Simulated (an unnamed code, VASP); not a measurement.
# One calculation of BN, two programs

The input INCAR:

```
ALGO     = Normal         # electronic algorithm
EDIFF    = 1E-6           # SCF threshold, eV
ENCUT    = 520            # plane-wave cutoff, eV
GGA      = PE             # functional
ISIF     = 2              # what is computed and relaxed
ISMEAR   = -1             # smearing method
LASPH    = T              # aspherical terms in the spheres
LCHARG   = F              # write CHGCAR
LREAL    = F              # projectors in reciprocal space
LWAVE    = F              # write WAVECAR
NBANDS   = 11             # bands
NELM     = 80             # most SCF steps
PREC     = Accurate       # precision mode
SIGMA    = 0.02           # smearing width, eV
```

File KPOINTS:

```
k-points
0
Gamma
  12 12 12
```

POSCAR

```
BN
1.0
    1.2501241101      0.7217594915      3.2533304057
   -1.2501241101      0.7217594915      3.2533304057
    0.0000000000     -1.4435189830      3.2533304057
B N
1 1
Direct
    0.9996880830      0.9996880830      0.9996880830
    0.3327449170      0.3327449170      0.3327449170
```

Input for the unnamed code:

```yaml
crystal:
  lattice:
    - [1.2501241101, 0.7217594915, 3.2533304057]
    - [-1.2501241101, 0.7217594915, 3.2533304057]
    - [0.0, -1.443518983, 3.2533304057]
  atoms:
    - { symbol: B, position: [0.999688083, 0.999688083, 0.999688083] }
    - { symbol: "N", position: [0.332744917, 0.332744917, 0.332744917] }
kpoints:
  mp_grid: { grid: [12, 12, 12] }
  band_path:
    path:
      - [[0.0, 0.0, 0.0], [-0.5, -0.5, -0.5], [-0.5, -0.1994790218658, -0.8005209781342]]
      - [[-0.1994790218658, 0.1994790218658, -0.5], [-2.604676953201e-17, -6.138626599271e-17, -0.5], [0.0, 0.0, 0.0], [3.849968386084e-17, 0.3497395109329, -0.3497395109329]]
      - [[-0.3497395109329, -5.209353906402e-17, -0.6502604890671], [-0.5, -5.209353906402e-17, -0.5], [0.0, 0.0, 0.0]]
    npoints: 10
hamiltonian:
  xc: pbe
scf:
  occupations: { method: fermi_dirac, width: 0.02 }
  n_extra_bands: 4
output:
  forces: true
  stress: true
  eigenvalues: true
```

Alike in both runs: task single point; functional PBE; k mesh 12 × 12 × 12; occupations fermi-dirac, width 0.02 eV; no spin polarisation.

|  | VASP | unnamed code |
| --- | --- | --- |
| version | VASP 6.6.1 | unnamed code |
| potentials or method | VASP PAW PBE potentials, release 64 (B, N) | plane waves, PAW |
| plane-wave cutoff (eV) | 520 | 420 |
| valence electrons in the cell | 8 | 8 |

|  | VASP | unnamed code | unnamed code less VASP |
| --- | --- | --- | --- |
| gap on the k mesh at the Fermi level (eV) | 4.22 | 4.22 | +0.008 |
| pressure (GPa) | 4.7 | 4.7 | -0.09 |
| traceless stress, the component that is largest in VASP (GPa) | -1.29 | -1.08 | +0.205 |
| rms of the force components (eV/Å) | 0.005 | 0.005 | -0.0001 |

Atom by atom the forces differ by 0.000 eV/Å (rms over components). The functional is the same, so the differences come from potentials, cutoffs and numerics.

Time and hardware:

- unnamed code: 2 s of wall time on 2 threads of an Arm Neoverse V2, started by `dft run input.yaml --threads 2 --pin off --max-ram 2211MiB --backend cpu --events-out ev --progress --plain --runs-dir out`.

Each run was timed once on a host shared with other jobs, which can slow it. A time includes anything else that the run computed. The unnamed code was a development build.
